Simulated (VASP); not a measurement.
# Na2AlGeP3O12 (Cc) in VASP: settings compared

The runs below take Na2AlGeP3O12 through electric field gradients, with PBE, r2SCAN.

Program: VASP 6.6.1. These are calculated values, not measurements. Logs are shortened: lines on timing, memory, paths and dates and some standing lists are left out, and cuts for length are marked.

## (1) The cell of the first run

Symmetry: Cc, No. 9, monoclinic system. The conventional cell has a = 14.726 Å, b = 8.426 Å, c = 8.698 Å, α = 90.00°, β = 124.16°, γ = 90.00°. Na (site symmetry 1) has 10 O at 2.28 to 3.21 Å and 3 P at 2.83 to 2.96 Å and 1 Al at 3.05 Å and 1 Ge at 3.09 Å and 2 Na at 3.24 to 3.28 Å within 3.3 Å. Na (site symmetry 1) has 12 O at 2.44 to 3.50 Å and 1 Al at 3.13 Å and 1 Ge at 3.22 Å and 2 Na at 3.24 to 3.28 Å and 6 P at 3.45 to 3.58 Å within 3.6 Å. Within 2.4 Å of Al (site symmetry 1) lie 6 O at 1.84 to 1.94 Å. Within 2.5 Å of Ge (site symmetry 1) lie 6 O at 1.85 to 1.95 Å. P (site symmetry 1) has 4 O at 1.52 to 1.57 Å within 2.0 Å. P (site symmetry 1) has 4 O at 1.51 to 1.57 Å within 2.0 Å. P (site symmetry 1) has 4 O at 1.51 to 1.58 Å within 2.0 Å. O (site symmetry 1) has 1 P at 1.52 Å and 1 Al at 1.87 Å within 2.0 Å.

## (2) Electric field gradients, PBE

INCAR reads:

```
PREC = Accurate ; ENCUT = 520
EDIFF = 1E-8 ; ISMEAR = -1
SIGMA = 0.02 ; LREAL = Auto
LASPH = T ; NELM = 60
ALGO = Normal ; ISIF = 2
LWAVE = F ; LCHARG = F
GGA = PE ; LEFG = T
NBANDS = 143 ; LUSENCCL = F
```

KPOINTS reads:

```
Automatic mesh
0
Gamma
  3 3 3
```

POSCAR reads:

```
Na2AlGeP3O12
1.0
    7.3631692128     -4.2128290889      0.0000000000
    7.3631692128      4.2128290889      0.0000000000
   -4.8840134091      0.0000000000      7.1975065586
Na Al Ge P O
4 2 2 6 24
Direct
    0.3871496500      0.6139055600      0.7489483800
    0.6139055600      0.3871496500      0.2489483800
    0.9993161900      0.4986264800      0.4964489900
    0.4986264800      0.9993161900      0.9964489900
    0.8583883100      0.3532424700      0.0612139100
    0.3532424700      0.8583883100      0.5612139100
    0.1422541500      0.6490695800      0.9432202700
    0.6490695800      0.1422541500      0.4432202700
    0.7539370300      0.5380564800      0.7518607800
    0.0378543100      0.9660012500      0.7537392000
    0.4652594900      0.2450683700      0.7549909500
    0.9660012500      0.0378543100      0.2537392000
    0.5380564800      0.7539370300      0.2518607800
    0.2450683700      0.4652594900      0.2549909500
    0.7689599200      0.5073738900      0.9179261700
    0.0079554700      0.1396319300      0.9231984600
    0.6364597500      0.2776636100      0.9291354600
    0.1396319300      0.0079554700      0.4231984600
    0.5073738900      0.7689599200      0.4179261700
    0.2776636100      0.6364597500      0.4291354600
    0.2391294100      0.4845979300      0.0808625200
    0.9818965400      0.8604847700      0.0749069500
    0.3620299100      0.7298324900      0.0695349100
    0.8604847700      0.9818965400      0.5749069500
    0.4845979300      0.2391294100      0.5808625200
    0.7298324900      0.3620299100      0.5695349100
    0.0704121000      0.4362490400      0.2277980600
    0.9300767200      0.2221749600      0.2289254000
    0.7194096000      0.5730018200      0.2269482200
    0.2221749600      0.9300767200      0.7289254000
    0.4362490400      0.0704121000      0.7277980600
    0.5730018200      0.7194096000      0.7269482200
    0.9323711100      0.5618131100      0.7702067000
    0.0678503600      0.7747164400      0.7694038400
    0.2774223500      0.4303574800      0.7707308600
    0.7747164400      0.0678503600      0.2694038400
    0.5618131100      0.9323711100      0.2702067000
    0.4303574800      0.2774223500      0.2707308600
```

Potentials or basis: VASP PAW PBE potentials, release 64 (Na_pv, Al, Ge_d, P, O).

Command:

```
cat potpaw_PBE.64/Na_pv/POTCAR potpaw_PBE.64/Al/POTCAR potpaw_PBE.64/Ge_d/POTCAR potpaw_PBE.64/P/POTCAR potpaw_PBE.64/O/POTCAR > POTCAR
mpirun -np 1 vasp_std > vasp.out
```

OUTCAR:

```text
PREC = Accurate
   ENCUT = 520
   EDIFF = 1E-8
   ISMEAR = -1
   LREAL = Auto
   LASPH = T
   NELM = 60
   ISIF = 2
   GGA = PE

 ion  position               nearest neighbor table
   1  0.387  0.614  0.749-  32 2.28  35 2.29  30 2.37   9 2.83  11 2.87   6 3.05
   2  0.614  0.387  0.249-  29 2.28  38 2.29  28 2.37  13 2.83  14 2.87   5 3.05
   3  0.999  0.499  0.496-
   4  0.499  0.999  0.996-
   5  0.858  0.353  0.061-  16 1.84  15 1.87  27 1.89  17 1.92  29 1.94  28 1.94   2 3.05
   6  0.353  0.858  0.561-  18 1.84  19 1.87  31 1.89  20 1.92  32 1.94  30 1.94   1 3.05
   7  0.142  0.649  0.943-  22 1.85  21 1.89  33 1.90  23 1.93  34 1.94  35 1.95
   8  0.649  0.142  0.443-  24 1.85  25 1.89  37 1.90  26 1.93  36 1.94  38 1.95
   9  0.754  0.538  0.752-  15 1.52  32 1.54  33 1.55  26 1.57   1 2.83
  10  0.038  0.966  0.754-  16 1.51  30 1.54  24 1.56  34 1.57
  11  0.465  0.245  0.755-  31 1.51  17 1.53  25 1.58  35 1.58   1 2.87
  12  0.966  0.038  0.254-  18 1.51  28 1.54  22 1.56  36 1.57
  13  0.538  0.754  0.252-  19 1.52  29 1.54  37 1.55  23 1.57   2 2.83
  14  0.245  0.465  0.255-  27 1.51  20 1.53  21 1.58  38 1.58   2 2.87
  15  0.769  0.507  0.918-   9 1.52   5 1.87
  16  0.008  0.140  0.923-  10 1.51   5 1.84
  17  0.636  0.278  0.929-  11 1.53   5 1.92
  18  0.140  0.008  0.423-  12 1.51   6 1.84
  19  0.507  0.769  0.418-  13 1.52   6 1.87
  20  0.278  0.636  0.429-  14 1.53   6 1.92
  21  0.239  0.485  0.081-  14 1.58   7 1.89
  22  0.982  0.860  0.075-  12 1.56   7 1.85
  23  0.362  0.730  0.070-  13 1.57   7 1.93
  24  0.860  0.982  0.575-  10 1.56   8 1.85
  25  0.485  0.239  0.581-  11 1.58   8 1.89
  26  0.730  0.362  0.570-   9 1.57   8 1.93
  27  0.070  0.436  0.228-  14 1.51   5 1.89
  28  0.930  0.222  0.229-  12 1.54   5 1.94   2 2.37
  29  0.719  0.573  0.227-  13 1.54   5 1.94   2 2.28
  30  0.222  0.930  0.729-  10 1.54   6 1.94   1 2.37
  31  0.436  0.070  0.728-  11 1.51   6 1.89
  32  0.573  0.719  0.727-   9 1.54   6 1.94   1 2.28
  33  0.932  0.562  0.770-   9 1.55   7 1.90
  34  0.068  0.775  0.769-  10 1.57   7 1.94
  35  0.277  0.430  0.771-  11 1.58   7 1.95   1 2.29
  36  0.775  0.068  0.269-  12 1.57   8 1.94
  37  0.562  0.932  0.270-  13 1.55   8 1.90
  38  0.430  0.277  0.271-  14 1.58   8 1.95   2 2.29

  LATTYP: Found a base centered monoclinic cell.
 ALAT       =    14.7263384256
 B/A-ratio  =     0.5721488896
 C/A-ratio  =     0.5906521036
 COS(beta)  =    -0.5615007178

  Lattice vectors:

 A1 = (   7.3631692128,  -4.2128290889,   0.0000000000)
 A2 = (   7.3631692128,   4.2128290889,   0.0000000000)
 A3 = (  -4.8840134091,   0.0000000000,   7.1975065586)

Analysis of symmetry for initial positions (statically):
=====================================================================
 Subroutine PRICEL returns:
 Original cell was already a primitive cell.

 Routine SETGRP: Setting up the symmetry group for a
 base centered monoclinic supercell.

 Subroutine GETGRP returns: Found  2 space group operations
 (whereof  1 operations were pure point group operations)
 out of a pool of  4 trial point group operations.

The static configuration has the point symmetry C_1 .
 The point group associated with its full space group is C_1h.

Analysis of symmetry for dynamics (positions and initial velocities):
=====================================================================
 Subroutine PRICEL returns:
 Original cell was already a primitive cell.

 Routine SETGRP: Setting up the symmetry group for a
 base centered monoclinic supercell.

 Subroutine GETGRP returns: Found  2 space group operations
 (whereof  1 operations were pure point group operations)
 out of a pool of  4 trial point group operations.

The dynamic configuration has the point symmetry C_1 .
 The point group associated with its full space group is C_1h.

 Subroutine INISYM returns: Found  2 space group operations
 (whereof  1 operations are pure point group operations),
 and found     1 'primitive' translations
[... 155 lines left out ...]
   NSW    =      0    number of steps for IOM
   IBRION =     -1    ionic relax: 0-MD 1-quasi-New 2-CG
   NFREE  =      0    steps in history (QN), initial steepest desc. (CG)
   ISIF   =      2    stress and relaxation
   ISYM   =      2    0-nonsym 1-usesym 2-fastsym
   POTIM  = 0.5000    time-step for ionic-motion
   TEBEG  =    0.0;   TEEND  =   0.0 temperature during run
   PSTRESS=    0.0 pullay stress
   NELECT =     236.0000    total number of electrons
   NUPDOWN=      -1.0000    fix difference up-down
   EMIN   =  10.00;   EMAX   =-10.00  energy-range for DOS
   EFERMI =   0.00;   METHOD = LEGACY
   ISMEAR =    -1;   SIGMA  =   0.02  broadening in eV -4-tet -1-fermi 0-gaus
   EFERMI_NEDOS =   21; number of points for ismear=-14 and -15
   IALGO  =     38    algorithm
   IMIX   =      4    mixing-type and parameters
     AMIX     =   0.40;   BMIX     =  1.00
     AMIX_MAG =   1.60;   BMIX_MAG =  1.00
  volume/ion in A,a.u.               =      11.75        79.30
  Fermi-wavevector in a.u.,A,eV,Ry     =   1.323616  2.501271 23.836846  1.751959
  Thomas-Fermi vector in A             =   2.453211
   LORBIT       =      0    0 simple, 1 ext, 2 COOP (PROOUT), +10 PAW based schemes
   GGA     = PE    functional components
   LHFCALC =     F    Hartree Fock is set to
   AEXX    =    0.0000 exact exchange contribution
   IVDW    =     0    specifies the selected vdW correction
   LEPSILON=     F    determine dielectric tensor
   LRPA    =     F    only Hartree local field effects (RPA)
 non-spin polarized calculation
  energy-cutoff  :      520.00
  volume of cell :      446.53
 maximum number of plane-waves:     12071
   NGX = 31   NGY = 31   NGZ = 33

 number of electron     236.0000016 magnetization

 Free energy of the ion-electron system (eV)
  ---------------------------------------------------
  ext. energy  EPLUGINS =         0.00000000
  ---------------------------------------------------
  free energy    TOTEN  =      -258.57990871 eV

  energy without entropy =     -258.57990871  energy(sigma->0) =     -258.57990871

 E-fermi :   2.6169     XC(G=0):  -9.7113

 val. band max:        2.1039851483   @ k =   0.0000   0.0000   0.0000
 cond. band min:       5.0436152680   @ k =   0.0000   0.0000   0.0000
 fundamental gap:      2.9396301196
 Fermi energy:         2.6168766756

 k-point     1 :       0.0000    0.0000    0.0000
  band No.  band energies     occupation
      1     -22.4962      2.00000
      2     -22.4930      2.00000
      3     -22.4834      2.00000
      4     -22.4805      2.00000
      5     -22.2970      2.00000
      6     -22.2969      2.00000
[... 1319 lines left out ...]
    129      10.6242      0.00000
    130      10.7433      0.00000
 [bands above 130 left out]

------------------------ aborting loop because EDIFF is reached ----------------------------------------

  FORCE on cell =-STRESS in cart. coord.  units (eV):
  Direction    XX          YY          ZZ          XY          YZ          ZX
  --------------------------------------------------------------------------------------
  -------------------------------------------------------------------------------------
  Total        1.4806501      0.6319958      0.8453253      0.0000000      0.0000000      0.2091241
  in kB        5.3126639      2.2676399      3.0330793      0.0000000      0.0000000      0.7503501
  external PRESSURE =       3.5377944 kB  Pullay stress =       0.0000000 kB

 VOLUME and BASIS-vectors are now :
 -----------------------------------------------------------------------------
  energy-cutoff  :      520.00
  volume of cell :      446.53
      direct lattice vectors                 reciprocal lattice vectors
     7.363169213 -4.212829089  0.000000000     0.067905543 -0.118685090  0.046078677
     7.363169213  4.212829089  0.000000000     0.067905543  0.118685090  0.046078677
    -4.884013409  0.000000000  7.197506559    -0.000000000  0.000000000  0.138937004

 POSITION                                       TOTAL-FORCE (eV/Angst)
 -----------------------------------------------------------------------------------
      3.71306      0.95528      5.39056         0.004695     -0.032645     -0.020641
      6.15507     -0.95528      1.79181         0.004695      0.032645     -0.020641
      8.60494     -2.10932      3.57319         0.006277     -0.005278     -0.022869
      6.16294      2.10932      7.17195         0.006277      0.005278     -0.022869
      8.62247     -2.12809      0.44059        -0.030691     -0.017592      0.007772
      6.18047      2.12809      4.03934        -0.030691      0.017592      0.007772
[... 30 lines left out ...]
      9.68224      1.56110      1.94481        -0.036890      0.092140     -0.032737
      3.88925     -0.64429      1.94859        -0.012547      0.102223     -0.050290
 -----------------------------------------------------------------------------------
    total drift:                                0.009298     -0.000000     -0.003785

  FREE ENERGIE OF THE ION-ELECTRON SYSTEM (eV)
  ---------------------------------------------------
  free  energy   TOTEN  =      -258.5799087082 eV

  energy  without entropy=     -258.5799087082  energy(sigma->0) =     -258.57990871

 Electric field gradients (V/A^2)
---------------------------------------------------------------------
 ion       V_xx      V_yy      V_zz      V_xy      V_xz      V_yz
---------------------------------------------------------------------
   1     -17.046     4.161    12.885    -0.562     5.923     0.273
   2     -17.046     4.161    12.885     0.562     5.923    -0.273
   3       8.566     6.531   -15.097    -1.953     1.371    -0.540
   4       8.566     6.531   -15.097     1.953     1.371     0.540
   5       1.839    -2.695     0.856     0.218     0.570    -3.401
   6       1.839    -2.695     0.856    -0.218     0.570     3.401
[... 30 lines left out ...]
  37      76.932   -61.314   -15.618    72.397    49.214    22.421
  38     -83.994   107.566   -23.572    13.446    -9.432   -51.860
---------------------------------------------------------------------

 Electric field gradients after diagonalization (V/A^2)
 (convention: |V_zz| > |V_xx| > |V_yy|)
----------------------------------------------------------------------
 ion       V_xx      V_yy      V_zz     asymmetry (V_yy - V_xx)/ V_zz
----------------------------------------------------------------------
   1      14.018     4.174   -18.192       0.541
   2      14.018     4.174   -18.192       0.541
   3       9.836     5.349   -15.185       0.295
   4       9.836     5.349   -15.185       0.295
   5       3.037     1.754    -4.791       0.268
   6       3.037     1.754    -4.791       0.268
[... 30 lines left out ...]
  37     -92.313   -35.915   128.228       0.440
  38     -85.634   -41.146   126.780       0.351
----------------------------------------------------------------------

           NMR quadrupolar parameters

 Cq : quadrupolar parameter    Cq=e*Q*V_zz/h
 eta: asymmetry parameters     (V_yy - V_xx)/ V_zz
 Q  : nuclear electric quadrupole moment in mb (millibarn)
----------------------------------------------------------------------
 ion       Cq(MHz)       eta       Q (mb)
----------------------------------------------------------------------
   1      -0.044       0.541       1.000
   2      -0.044       0.541       1.000
   3      -0.037       0.295       1.000
   4      -0.037       0.295       1.000
   5      -0.012       0.268       1.000
   6      -0.012       0.268       1.000
[... 30 lines left out ...]
  37       0.310       0.440       1.000
  38       0.307       0.351       1.000
----------------------------------------------------------------------
```

Run time: 2.5 min. Hardware: 1 × NVIDIA H100 80GB with 1 thread of AMD EPYC 7R13 (Zen 3), shared host; peak memory 1.8 GiB.

What came out:

| Quantity | Value |
| --- | --- |
| Free energy | -258.5799 eV |
| Pressure | 0.4 GPa |
| Largest force | 0.334 eV/Å |
| Band gap on the k mesh | 2.94 eV |
| Largest electric field gradient by atom | Na -18.2, -15.2 (each value once); Al -4.8; Ge -11.2; P +18.2, -25.9, -34.4 (each value once); O +100.7, +101.5, +101.2, +130.6, +134.3, +128.4, +100.6, +103.6, +103.5, +128.2, +127.1, +126.8 (each value once) V/Å² |

Forces in eV/Å, atoms in the order of the input:
```
Na   0.005 -0.033 -0.021
Na   0.005  0.033 -0.021
Na   0.006 -0.005 -0.023
Na   0.006  0.005 -0.023
Al  -0.031 -0.018  0.008
Al  -0.031  0.018  0.008
Ge   0.024  0.033 -0.001
Ge   0.024 -0.033 -0.001
P   -0.015  0.022 -0.038
P   -0.001  0.003  0.041
P    0.279  0.154  0.101
P   -0.001 -0.003  0.041
P   -0.015 -0.022 -0.038
P    0.279 -0.154  0.101
O   -0.013 -0.096 -0.108
O   -0.116  0.081  0.063
O   -0.022  0.109  0.048
O   -0.116 -0.081  0.063
O   -0.013  0.096 -0.108
O   -0.022 -0.109  0.048
O    0.055  0.046  0.143
O    0.012 -0.120 -0.109
O    0.015 -0.022 -0.041
O    0.012  0.120 -0.109
O    0.055 -0.046  0.143
O    0.015  0.022 -0.041
O   -0.132  0.099 -0.030
O    0.035  0.019  0.054
O    0.057  0.129  0.044
O    0.035 -0.019  0.054
O   -0.132 -0.099 -0.030
O    0.057 -0.129  0.044
O   -0.037 -0.092 -0.033
O   -0.107 -0.007 -0.046
O   -0.013 -0.102 -0.050
O   -0.107  0.007 -0.046
O   -0.037  0.092 -0.033
O   -0.013  0.102 -0.050
```

Electric field gradients, principal values (V/Å²):
```tsv
atom	least	middle	greatest (by size)
1 Na	4.174	14.018	-18.192
2 Na	4.174	14.018	-18.192
3 Na	5.349	9.836	-15.185
4 Na	5.349	9.836	-15.185
5 Al	1.754	3.037	-4.791
6 Al	1.754	3.037	-4.791
7 Ge	2.559	8.620	-11.179
8 Ge	2.559	8.620	-11.179
9 P	-2.336	-15.902	18.238
10 P	7.499	18.385	-25.884
11 P	9.055	25.331	-34.386
12 P	7.499	18.385	-25.884
13 P	-2.336	-15.902	18.238
14 P	9.055	25.331	-34.386
15 O	-47.086	-53.636	100.722
16 O	-45.846	-55.657	101.503
17 O	-37.837	-63.316	101.153
18 O	-45.846	-55.657	101.503
19 O	-47.086	-53.636	100.722
20 O	-37.837	-63.316	101.153
21 O	-49.605	-81.000	130.605
22 O	-49.167	-85.143	134.311
23 O	-41.219	-87.142	128.360
24 O	-49.167	-85.143	134.311
25 O	-49.605	-81.000	130.605
26 O	-41.219	-87.142	128.360
27 O	-34.842	-65.784	100.626
28 O	-38.591	-65.028	103.620
29 O	-43.062	-60.481	103.543
30 O	-38.591	-65.028	103.620
31 O	-34.842	-65.784	100.626
32 O	-43.062	-60.481	103.543
33 O	-35.915	-92.313	128.228
34 O	-38.379	-88.763	127.142
35 O	-41.146	-85.634	126.780
36 O	-38.379	-88.763	127.142
37 O	-35.915	-92.313	128.228
38 O	-41.146	-85.634	126.780
```

Caveat: without QUAD_EFG the Cq values of the log hold for a quadrupole moment of 1 mb, not for the nuclei.

(Part 1 of 2 ends here.)
